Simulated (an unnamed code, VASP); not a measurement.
# Co: VASP beside the unnamed code

File INCAR:

```
SYSTEM = Co
PREC = Accurate ; ENCUT = 690
EDIFF = 1E-6 ; ISMEAR = -1
SIGMA = 0.05 ; LREAL = .False.
LASPH = .True. ; NELM = 200
ALGO = Normal ; ISIF = 2
LWAVE = .False. ; LCHARG = .False.
ISPIN = 2 ; MAGMOM = 2 2 2 2
LORBIT = 11 ; LMAXMIX = 4
GGA = PS ; IVDW = 13
NBANDS = 46 ; GGA_COMPAT = .False.
```

KPOINTS

```
Automatic mesh
0
Gamma
  12 12 4
  0 0 0
```

Contents of POSCAR:

```
Co
1.0
    2.4869235940      0.0000000000      0.0000000000
   -1.2434617971      2.1537390097      0.0000000000
    0.0000000000      0.0000000000      8.1417998233
Co
4
Direct
    0.6666666667      0.3333333333      0.7500000000
    0.0000000000      0.0000000000      0.5000000000
    0.3333333333      0.6666666667      0.2500000000
    0.0000000000      0.0000000000      0.0000000000
```

The input input.yaml:

```yaml
crystal:
  lattice:
    - [2.486923594, 0.0, 0.0]
    - [-1.2434617971, 2.1537390097, 0.0]
    - [0.0, 0.0, 8.1417998233]
  atoms:
    - { symbol: Co, position: [0.6666666667, 0.3333333333, 0.75], spin: 2.0 }
    - { symbol: Co, position: [0.0, 0.0, 0.5], spin: 2.0 }
    - { symbol: Co, position: [0.3333333333, 0.6666666667, 0.25], spin: 2.0 }
    - { symbol: Co, position: [0.0, 0.0, 0.0], spin: 2.0 }
hamiltonian:
  xc: pbesol
  pseudopotentials: { kind: paw }
  dispersion: d4
magnetization:
  spin_polarized: true
kpoints:
  mp_grid: { grid: [12, 12, 4] }
scf:
  occupations: { method: fermi_dirac, width: 0.05 }
output:
  forces: true
  stress: true
  eigenvalues: true
```

Alike in both runs: task single point; functional PBEsol; dispersion D4; k mesh 12 × 12 × 4; occupations fermi-dirac, width 0.05 eV; collinear spin.

|  | VASP | unnamed code |
| --- | --- | --- |
| version | VASP 6.6.1 | unnamed code |
| potentials or method | VASP PAW PBE potentials, release 64 (Co_sv) | unnamed-code PAW |
| plane-wave cutoff (eV) | 690 | 420 |
| valence electrons in the cell | 68 | 68 |

VASP gave:

```
gap on the k mesh at the Fermi level (eV)                     : none
pressure (GPa)                                                : -14.2
traceless stress, the component that is largest in VASP (GPa) : -2.51
net moment per atom (μB)                                      : 1.66
size of the moment on the site where the two differ most (μB) : 1.71
```

Task: What did the unnamed code give for the same quantities?

Result: gap on the k mesh at the Fermi level (eV): none; pressure (GPa): -13.0; traceless stress, the component that is largest in VASP (GPa): -2.52; net moment per atom (μB): 1.67; size of the moment on the site where the two differ most (μB): 1.72.

VASP's potentials were made for PBE, not for PBEsol. Site moments also hang on the region over which each program counts them. A gap of «none» marks a metal or a gap that the smearing closes.

Cost of the runs:

- unnamed code: 9.4 s of wall time on 2 threads of an AMD EPYC 7B13 (Zen 3), started by `dft run input.yaml --threads 2 --pin off --max-ram 5120MiB --backend cpu --events-out ev --progress --plain --runs-dir out`.

Each run was timed once on a shared host, so it is rough. A run may also have computed things that aren't shown. The unnamed code was a development build.
